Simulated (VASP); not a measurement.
# Al2Ru (I4/mmm) in VASP: notebook

The runs below take Al2Ru through single point, with PBEsol.

Everything below comes from runs of VASP 6.6.1. Logs are shortened: lines on timing, memory, paths and dates and some standing lists are left out, and cuts for length are marked.

### 1 The cell of the first run

Symmetry: I4/mmm, No. 139, tetragonal system. The conventional cell has a = 3.362 Å, b = 3.362 Å, c = 9.072 Å, α = 90.00°, β = 90.00°, γ = 90.00°. Al (site symmetry 4mm) has 5 Ru at 2.78 to 3.09 Å and 9 Al at 2.89 to 3.36 Å within 3.7 Å. Within 3.7 Å of Ru (site symmetry 4/mmm) lie 10 Al at 2.78 to 3.09 Å and 4 Ru at 3.36 Å.

### 2 Single point, PBEsol (17.09 Å³/atom)

The input, INCAR:

```
PREC = Accurate
ENCUT = 520
EDIFF = 1E-7
ISMEAR = 0
SIGMA = 0.15
LREAL = False
LASPH = True
NELM = 60
ALGO = Fast
ISIF = 2
LWAVE = False
LCHARG = False
GGA = PS
NBANDS = 17
```

The input, KPOINTS:

```
regular mesh
0
Gamma
  20 20 20
```

The input, POSCAR:

```
Al2Ru
1.0
   -1.6811475488      1.6811475488      4.5362115455
    1.6811475488     -1.6811475488      4.5362115455
    1.6811475488      1.6811475488     -4.5362115455
Al Ru
2 1
Direct
    0.6590805104      0.6590805104      0.0000000000
    0.3409194896      0.3409194896      0.0000000000
    0.0000000000      0.0000000000      0.0000000000
```

Potentials or basis: VASP PAW PBE potentials, release 64 (Al, Ru_pv).

Launch:

```
> cat potpaw_PBE.64/Al/POTCAR potpaw_PBE.64/Ru_pv/POTCAR > POTCAR
> mpirun -np 1 vasp_std > vasp.out
```

OUTCAR:

```text
PREC = Accurate
   ENCUT = 520
   EDIFF = 1E-7
   ISMEAR = 0
   LREAL = False
   LASPH = True
   NELM = 60
   ISIF = 2
   GGA = PS

 ion  position               nearest neighbor table
   1  0.659  0.659  0.000-   3 2.78   3 2.78   3 2.78   3 2.78   2 2.89   2 2.89   2 2.89   2 2.89
                             2 2.89   3 3.09
   2  0.341  0.341  0.000-   3 2.78   3 2.78   3 2.78   3 2.78   1 2.89   1 2.89   1 2.89   1 2.89
                             1 2.89   3 3.09
   3  0.000  0.000  0.000-   1 2.78   2 2.78   1 2.78   2 2.78   1 2.78   2 2.78   2 2.78   1 2.78
                             1 3.09   2 3.09

  LATTYP: Found a body centered tetragonal cell.
 ALAT       =     3.3622950976
 C/A-ratio  =     2.6982828180

  Lattice vectors:

 A1 = (  -1.6811475488,   1.6811475488,   4.5362115455)
 A2 = (   1.6811475488,  -1.6811475488,   4.5362115455)
 A3 = (   1.6811475488,   1.6811475488,  -4.5362115455)

Analysis of symmetry for initial positions (statically):
=====================================================================
 Subroutine PRICEL returns:
 Original cell was already a primitive cell.

 Routine SETGRP: Setting up the symmetry group for a
 body centered tetragonal supercell.

 Subroutine GETGRP returns: Found 16 space group operations
 (whereof 16 operations were pure point group operations)
 out of a pool of 16 trial point group operations.

The static configuration has the point symmetry D_4h.

Analysis of symmetry for dynamics (positions and initial velocities):
=====================================================================
 Subroutine PRICEL returns:
 Original cell was already a primitive cell.

 Routine SETGRP: Setting up the symmetry group for a
 body centered tetragonal supercell.

 Subroutine GETGRP returns: Found 16 space group operations
 (whereof 16 operations were pure point group operations)
 out of a pool of 16 trial point group operations.

The dynamic configuration has the point symmetry D_4h.

 Subroutine INISYM returns: Found 16 space group operations
 (whereof 16 operations are pure point group operations),
 and found     1 'primitive' translations

----------------------------------------------------------------------------------------

                                     Primitive cell

  volume of cell :      51.2820

  direct lattice vectors                    reciprocal lattice vectors
    -1.681147549  1.681147549  4.536211545     0.000000000  0.297415893  0.110224136
     1.681147549 -1.681147549  4.536211545     0.297415893  0.000000000  0.110224136
     1.681147549  1.681147549 -4.536211545     0.297415893  0.297415893  0.000000000

  length of vectors
     5.121496788  5.121496788  5.121496788     0.317183817  0.317183817  0.420609590

  position of ions in fractional coordinates (direct lattice)
     0.659080510  0.659080510  0.000000000
     0.340919490  0.340919490  0.000000000
     0.000000000  0.000000000  0.000000000

  ion indices of the primitive-cell ions
   primitive index   ion index
                 1           1
                 2           2
                 3           3

----------------------------------------------------------------------------------------

 KPOINTS: regular mesh

Automatic generation of k-mesh.
 Grid dimensions read from file:
 generate k-points for:   20   20   20

 Generating k-lattice:

  Cartesian coordinates                     Fractional coordinates (reciprocal lattice)
     0.000000000  0.014870795  0.005511207     0.050000000  0.000000000 -0.000000000
     0.014870795  0.000000000  0.005511207     0.000000000  0.050000000 -0.000000000
     0.014870795  0.014870795  0.000000000     0.000000000  0.000000000  0.050000000

  Length of vectors
     0.015859191  0.015859191  0.021030479

  Shift w.r.t. Gamma in fractional coordinates (k-lattice)
     0.000000000  0.000000000  0.000000000

 Subroutine IBZKPT returns following result:
 ===========================================

 Found    641 irreducible k-points:

 Following reciprocal coordinates:
            Coordinates               Weight
  0.000000  0.000000  0.000000      1.000000
  0.050000 -0.000000  0.000000      8.000000
  0.100000 -0.000000  0.000000      8.000000
  0.150000  0.000000  0.000000      8.000000
  0.200000 -0.000000  0.000000      8.000000
  0.250000  0.000000  0.000000      8.000000
[... 16 lines left out ...]
 -0.400000  0.050000 -0.000000     16.000000
 -0.350000  0.050000  0.000000     16.000000
 [... further k-points ...]
   k-points           NKPTS =    641   k-points in BZ     NKDIM =    641   number of bands    NBANDS=     17
   number of dos      NEDOS =    301   number of ions     NIONS =      3
   total plane-waves  NPLWV =  64000
   dimension x,y,z NGX =    40 NGY =   40 NGZ =   40
   dimension x,y,z NGXF=    80 NGYF=   80 NGZF=   80
   ions per type =               2   1
   NGX,Y,Z   is equivalent  to a cutoff of  12.98, 12.98, 12.98 a.u.
   NGXF,Y,Z  is equivalent  to a cutoff of  25.97, 25.97, 25.97 a.u.
 SYSTEM =  unknown system
   PREC   = accura    normal or accurate (medium, high low for compatibility)
   ISTART =      0    job   : 0-new  1-cont  2-samecut
   ICHARG =      2    charge: 1-file 2-atom 10-const
   ISPIN  =      1    spin polarized calculation?
   LNONCOLLINEAR =      F non collinear calculations
   LSORBIT =      F    spin-orbit coupling
   LASPH  =      T    aspherical Exc in radial PAW
   ENCUT  =  520.0 eV  38.22 Ry    6.18 a.u.   9.52  9.52  9.52*2*pi/ulx,y,z
   NELM   =     60;   NELMIN=  2; NELMDL= -5     # of ELM steps
   EDIFF  = 0.1E-06   stopping-criterion for ELM
   LREAL  =      F    real-space projection
   EDIFFG = 0.1E-05   stopping-criterion for IOM
   NSW    =      0    number of steps for IOM
   IBRION =     -1    ionic relax: 0-MD 1-quasi-New 2-CG
   NFREE  =      0    steps in history (QN), initial steepest desc. (CG)
   ISIF   =      2    stress and relaxation
   ISYM   =      2    0-nonsym 1-usesym 2-fastsym
   POTIM  = 0.5000    time-step for ionic-motion
   TEBEG  =    0.0;   TEEND  =   0.0 temperature during run
   PSTRESS=    0.0 pullay stress
   NELECT =      20.0000    total number of electrons
   NUPDOWN=      -1.0000    fix difference up-down
   EMIN   =  10.00;   EMAX   =-10.00  energy-range for DOS
   EFERMI =   0.00;   METHOD = LEGACY
[... 36 lines left out ...]

 val. band max:        7.7132009578   @ k =   0.3500   0.1500   0.1500
 cond. band min:       7.7194839642   @ k =  -0.3000   0.2500  -0.0000
 fundamental gap:      0.0062830064
 Fermi energy:         7.7183217504

 k-point     1 :       0.0000    0.0000    0.0000
  band No.  band energies     occupation
      1     -34.5590      2.00000
      2     -34.5590      2.00000
      3     -34.4650      2.00000
      4      -1.7018      2.00000
      5       3.5296      2.00000
      6       5.0073      2.00000
[... 9 lines left out ...]
     16      13.0533      0.00000
     17      13.8299      0.00000

 k-point     2 :       0.0500   -0.0000    0.0000
  band No.  band energies     occupation
      1     -34.5603      2.00000
      2     -34.5589      2.00000
      3     -34.4649      2.00000
      4      -1.6623      2.00000
      5       3.5395      2.00000
      6       5.0180      2.00000
[... 9 lines left out ...]
     16      13.2686      0.00000
     17      14.3856      0.00000

 k-point     3 :       0.1000   -0.0000    0.0000
  band No.  band energies     occupation
      1     -34.5642      2.00000
      2     -34.5586      2.00000
      3     -34.4645      2.00000
      4      -1.5443      2.00000
      5       3.5667      2.00000
      6       5.0458      2.00000
[... 9 lines left out ...]
     16      13.6403      0.00000
     17      15.4092      0.00000

 k-point     4 :       0.1500    0.0000    0.0000
  band No.  band energies     occupation
      1     -34.5701      2.00000
      2     -34.5581      2.00000
      3     -34.4640      2.00000
      4      -1.3491      2.00000
      5       3.6027      2.00000
      6       5.0639      2.00000
[... 9 lines left out ...]
     16      14.1130      0.00000
     17      16.5347      0.00000

 k-point     5 :       0.2000   -0.0000    0.0000
  band No.  band energies     occupation
      1     -34.5776      2.00000
      2     -34.5574      2.00000
      3     -34.4633      2.00000
      4      -1.0788      2.00000
      5       3.6309      2.00000
      6       4.9416      2.00000
[... 9 lines left out ...]
     16      14.6675      0.00000
     17      17.4907      0.00000

 k-point     6 :       0.2500    0.0000    0.0000
  band No.  band energies     occupation
      1     -34.5859      2.00000
      2     -34.5568      2.00000
      3     -34.4626      2.00000
      4      -0.7366      2.00000
      5       3.6229      2.00000
      6       4.7678      2.00000
[... 9 lines left out ...]
     16      15.2745      0.00000
     17      17.3232      0.00000

 k-point     7 :       0.3000    0.0000    0.0000
  band No.  band energies     occupation
      1     -34.5942      2.00000
      2     -34.5561      2.00000
      3     -34.4618      2.00000
      4      -0.3268      2.00000
      5       3.5356      2.00000
      6       4.6061      2.00000
[... 9 lines left out ...]
     16      15.8628      0.00000
     17      17.0215      0.00000

 k-point     8 :       0.3500    0.0000   -0.0000
  band No.  band energies     occupation
      1     -34.6016      2.00000
      2     -34.5554      2.00000
      3     -34.4612      2.00000
      4       0.1447      2.00000
      5       3.3163      2.00000
      6       4.4325      2.00000
[... 9 lines left out ...]
     16      16.0849      0.00000
     17      16.7261      0.00000
[... 203 lines left out ...]
      1     -34.6074      2.00000
      2     -34.5562      2.00000
      3     -34.4605      2.00000
      4       0.7609      2.00000
      5       2.8982      2.00000
      6       4.1916      2.00000
[... 9 lines left out ...]
     16      15.6985      0.00000
     17      16.2870      0.00000

 k-point    20 :       0.4500    0.0500    0.0000
  band No.  band energies     occupation
      1     -34.6112      2.00000
      2     -34.5559      2.00000
      3     -34.4602      2.00000
      4       1.3246      2.00000
      5       2.3835      2.00000
      6       4.1347      2.00000
[... 9 lines left out ...]
     16      15.4846      0.00000
     17      16.1745      0.00000

 k-point    21 :       0.5000    0.0500    0.0000
  band No.  band energies     occupation
      1     -34.6125      2.00000
      2     -34.5558      2.00000
      3     -34.4600      2.00000
      4       1.7785      2.00000
      5       1.9297      2.00000
      6       4.1656      2.00000
[... 9 lines left out ...]
     16      15.5156      0.00000
     17      16.1457      0.00000

 k-point    22 :      -0.4500    0.0500    0.0000
  band No.  band energies     occupation
      1     -34.6112      2.00000
      2     -34.5559      2.00000
      3     -34.4602      2.00000
      4       1.2052      2.00000
      5       2.4845      2.00000
      6       4.2632      2.00000
[... 9 lines left out ...]
     16      15.7910      0.00000
     17      16.2285      0.00000

 k-point    23 :      -0.4000    0.0500   -0.0000
  band No.  band energies     occupation
      1     -34.6074      2.00000
      2     -34.5562      2.00000
      3     -34.4605      2.00000
      4       0.6420      2.00000
      5       2.9979      2.00000
      6       4.4107      2.00000
[... 9 lines left out ...]
     16      15.9320      0.00000
     17      16.4567      0.00000

 k-point    24 :      -0.3500    0.0500    0.0000
  band No.  band energies     occupation
      1     -34.6015      2.00000
      2     -34.5567      2.00000
      3     -34.4610      2.00000
      4       0.1223      2.00000
      5       3.4041      2.00000
      6       4.5562      2.00000
[... 9 lines left out ...]
     16      15.7445      0.00000
     17      16.5228      0.00000

 [... further k-points ...]

------------------------ aborting loop because EDIFF is reached ----------------------------------------

  FORCE on cell =-STRESS in cart. coord.  units (eV):
  Direction    XX          YY          ZZ          XY          YZ          ZX
  --------------------------------------------------------------------------------------
  -------------------------------------------------------------------------------------
  Total       -7.8095709     -7.8095709     -8.2477169      0.0000000      0.0000000      0.0000000
  in kB     -243.9904344   -243.9904344   -257.6792050      0.0000000      0.0000000      0.0000000
  external PRESSURE =    -248.5533579 kB  Pullay stress =       0.0000000 kB

 VOLUME and BASIS-vectors are now :
 -----------------------------------------------------------------------------
  energy-cutoff  :      520.00
  volume of cell :       51.28
      direct lattice vectors                 reciprocal lattice vectors
    -1.681147549  1.681147549  4.536211545     0.000000000  0.297415893  0.110224136
     1.681147549 -1.681147549  4.536211545     0.297415893  0.000000000  0.110224136
     1.681147549  1.681147549 -4.536211545     0.297415893  0.297415893  0.000000000

 POSITION                                       TOTAL-FORCE (eV/Angst)
 -----------------------------------------------------------------------------------
      0.00000      0.00000      5.97946         0.000000      0.000000     -0.534508
      0.00000      0.00000      3.09297        -0.000000     -0.000000      0.534508
      0.00000      0.00000      0.00000         0.000000      0.000000     -0.000000
 -----------------------------------------------------------------------------------
    total drift:                               -0.000000      0.000000     -0.000000

  FREE ENERGIE OF THE ION-ELECTRON SYSTEM (eV)
  ---------------------------------------------------
  free  energy   TOTEN  =       -19.3597869689 eV

  energy  without entropy=      -19.3534806188  energy(sigma->0) =      -19.35663379
```

Wall time 15 min (1 thread of Intel Xeon 8481C, shared host); peak memory 0.67 GiB.

What came out:

* Free energy: -19.3598 eV
* Pressure: -24.9 GPa
* Largest force: 0.535 eV/Å
* Band gap on the k mesh: zero (bands 10 and 11 overlap by 0.18 eV)

Forces in eV/Å, atoms in the order of the input:
```
Al   0.000  0.000 -0.535
Al   0.000  0.000  0.535
Ru   0.000  0.000  0.000
```

Stress tensor (GPa, compression positive):
```
-24.40   0.00   0.00
  0.00 -24.40   0.00
  0.00   0.00 -25.77
```

Levels at points of the mesh, in eV from the Fermi level:
| k point | band 6 | band 7 | band 8 | band 9 | band 10 | band 11 | band 12 | band 13 | band 14 | band 15 |
| --- | --- | --- | --- | --- | --- | --- | --- | --- | --- | --- |
| (0.00, 0.00, 0.00) | -2.71 | -1.84 | -1.47 | -1.47 | -0.70 | 1.80 | 4.98 | 5.20 | 5.20 | 5.33 |
| (0.50, 0.00, 0.00) | -3.58 | -2.21 | -2.10 | -1.87 | -1.00 | 0.37 | 2.21 | 4.80 | 6.17 | 7.31 |
| (0.50, 0.50, 0.00) | -2.78 | -2.49 | -2.36 | -1.42 | -0.12 | 0.15 | 1.22 | 1.77 | 3.87 | 4.67 |
| (0.50, 0.50, 0.50) | -2.82 | -1.83 | -1.12 | -1.12 | -0.68 | 2.70 | 2.70 | 5.59 | 6.05 | 6.68 |

Caveat: the cell stands under tension; the PAW data sets were made with another functional, which shifts forces and pressure a little.

### 3 Single point, PBEsol, collinear spin, ferromagnetic start (10.26 Å³/atom)

This run uses another cell than the first one, of 10.26 Å³/atom.

The input, INCAR:

```
PREC = Accurate
ENCUT = 520
EDIFF = 1E-7
ISMEAR = 0
SIGMA = 0.15
LREAL = False
LASPH = True
NELM = 150
ALGO = Fast
ISIF = 2
LWAVE = False
LCHARG = False
ISPIN = 2
MAGMOM = 0 0 1.312
LORBIT = 11
NUPDOWN = 1.3125
LMAXMIX = 4
GGA = PS
NBANDS = 21
```

The input, KPOINTS:

```
Automatic mesh
0
Gamma
  20 20 20
```

The input, POSCAR:

```
Al2Ru
1.0
   -1.4179163248      1.4179163248      3.8259392533
    1.4179163248     -1.4179163248      3.8259392533
    1.4179163248      1.4179163248     -3.8259392533
Al Ru
2 1
Direct
    0.6590805105      0.6590805105      0.0000000000
    0.3409194895      0.3409194895      0.0000000000
    0.0000000000      0.0000000000      0.0000000000
```

Potentials or basis: VASP PAW PBE potentials, release 64 (Al, Ru_pv).

Launch:

```
> cat potpaw_PBE.64/Al/POTCAR potpaw_PBE.64/Ru_pv/POTCAR > POTCAR
> mpirun -np 1 vasp_std > vasp.out
```

It took 27 min on 1 thread of Oxide Virtual Turin-like, shared host; peak memory 0.66 GiB.

The run converged. Its results:

```yaml
Free_energy: -16.6574 eV
Pressure: 103.8 GPa
Largest_force: 1.326 eV/Å
Net_moment: 1.31 μB per cell
Site_moments: Al +0.09; Ru +0.73 μB
Valence_electrons_inside_the_program's_atomic_spheres: Al 1.02; Ru 13.51
```

Forces on the atoms (eV/Å):
```
Al   0.000  0.000  1.326
Al   0.000  0.000 -1.326
Ru   0.000  0.000  0.000
```

Stress tensor (GPa, compression positive):
```
105.91   0.00   0.00
  0.00 105.91   0.00
  0.00   0.00  99.72
```

Caveat: the stress differs along the axes, from 100 to 106 GPa; the PAW data sets were made with another functional, which shifts forces and pressure a little; the total moment is fixed, so each spin has its own Fermi level and the state may be an excited one.

### 4 Single point, PBEsol, collinear spin, ferromagnetic start (10.26 Å³/atom)

This run uses another cell than the first one, of 10.26 Å³/atom.

The input, INCAR:

```
SYSTEM = Al2Ru
ALGO     = Normal         ! electronic algorithm
EDIFF    = 1E-6           ! SCF threshold, eV
ENCUT    = 520            ! plane-wave cutoff, eV
GGA      = PS             ! functional
ISIF     = 2              ! what is computed and relaxed
ISMEAR   = 0              ! smearing method
ISPIN    = 2              ! spin polarisation
LASPH    = .True.         ! aspherical terms in the spheres
LCHARG   = .False.        ! write CHGCAR
LMAXMIX  = 4              ! l up to which the mixer works
LORBIT   = 11             ! projections on sites
LREAL    = .False.        ! projectors in reciprocal space
LWAVE    = .False.        ! write WAVECAR
MAGMOM   = 0 0 0.75       ! initial moments
NBANDS   = 21             ! bands
NELM     = 150            ! most SCF steps
NUPDOWN  = 0.75           ! fixed moment
PREC     = Accurate       ! precision mode
SIGMA    = 0.15           ! smearing width, eV
```

The input, KPOINTS:

```
k-points
0
Gamma
  20 20 20
  0 0 0
```

POSCAR is that of step 3.

Launch:

```
> cat potpaw_PBE.64/Al/POTCAR potpaw_PBE.64/Ru_pv/POTCAR > POTCAR
> mpirun -np 1 vasp_std > vasp.out
```

Wall time 23 min (1 thread of Oxide Virtual Turin-like, shared host); peak memory 0.65 GiB.

Results (log left out):

| Quantity | Value |
| --- | --- |
| Free energy | -17.3980 eV |
| Pressure | 99.3 GPa |
| Largest force | 1.248 eV/Å |
| Net moment | 0.75 μB per cell |
| Site moments | Al +0.06; Ru +0.37 μB |
| Valence electrons inside the program's atomic spheres | Al 1.02; Ru 13.51 |

Forces in eV/Å, atoms in the order of the input:
```
Al   0.000  0.000  1.248
Al   0.000  0.000 -1.248
Ru   0.000  0.000  0.000
```

Stress tensor (GPa, compression positive):
```
100.26   0.00   0.00
  0.00 100.26   0.00
  0.00   0.00  97.50
```

Caveat: the cell stands under pressure; the PAW data sets were made with another functional, which shifts forces and pressure a little; the total moment is fixed, so each spin has its own Fermi level and the state may be an excited one.

### 5 Summary

```csv
spin,fixed moment (μB),cell,pressure (GPa),moment (μB),largest force (eV/Å)
off,-,"a = 5.121 Å, angles 141.7, 141.7, 55.3°, 3 atoms",-24.9,-,0.53
"collinear, ferromagnetic start",1.3125,"a = 4.320 Å, angles 141.7, 141.7, 55.3°, 3 atoms",103.8,1.31,1.33
"collinear, ferromagnetic start",0.75,"a = 4.320 Å, angles 141.7, 141.7, 55.3°, 3 atoms",99.3,0.75,1.25
```

Alike in all rows: task single point; level PBEsol; potentials or basis VASP PAW PBE potentials, release 64 (Al, Ru_pv); k mesh 20 × 20 × 20; cutoff (eV) 520; smearing gaussian 0.15 eV.

Caveats: the PAW data sets were made with another functional, which shifts forces and pressure a little; the total moment is fixed, so each spin has its own Fermi level and the state may be an excited one (at least some runs); the cell stands under tension (at least some runs); the stress differs along the axes, from 100 to 106 GPa (at least some runs); the cell stands under pressure (at least some runs).

Absolute energies hang on the potentials; compare differences alone.
